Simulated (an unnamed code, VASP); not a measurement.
NiO in VASP and in the unnamed code

```
CELL_PARAMETERS angstrom
0.00000 2.09131 2.02857
2.09131 0.00000 2.02857
2.09131 2.09131 0.00000
ATOMIC_POSITIONS crystal
Ni 0.00000 0.00000 0.00000
O 0.50000 0.50000 0.50000
```

Change from the starting cell: zz strain of -3 %, crystal datasets.

Alike in both runs: task electric field gradients; functional PBE; k mesh 17 × 17 × 17; occupations fermi-dirac, width 0.03 eV; collinear spin.

```csv
,VASP,unnamed code
version,VASP 6.6.1,unnamed code
potentials or method,"VASP PAW PBE potentials, release 64 (Ni, O), cutoff 520 eV","all-electron PAW with datasets made for the crystal, scalar-relativistic"
```

```tsv
	VASP	unnamed code	unnamed code less VASP
pressure (GPa)	10.1	11.0	+0.89
traceless stress, the component that is largest in VASP (GPa)	2.88	2.85	-0.032
net moment per atom (μB)	0.81	0.85	+0.042
size of the moment on the site where the two differ most (μB)	1.34	1.38	+0.032
size of Vzz on the site where it differs most (V/Å²)	2.9	3.7	+0.83
```

Site moments also hang on the region over which each program counts them. The unnamed code ran all-electron here, and VASP with PAW potentials.

How long it took:

|  | VASP | unnamed code |
| --- | --- | --- |
| wall time | not given | 93 s |
| run on | 1 core | 1 thread |
| processor | Intel Xeon Platinum 8375C (Ice Lake) | Intel Xeon Platinum 8488C (Sapphire Rapids) |
| launch command | `mpirun -np 1 vasp_std > vasp.out` | `dft run input.yaml --threads 1 --pin off --max-ram 3072MiB --backend cpu --events-out ev --progress --plain --runs-dir out` |

Each time is that of a single run on a shared host, so it is rough. A time includes anything else that the run computed. The unnamed code was a development build. These times show the scale of the cost.
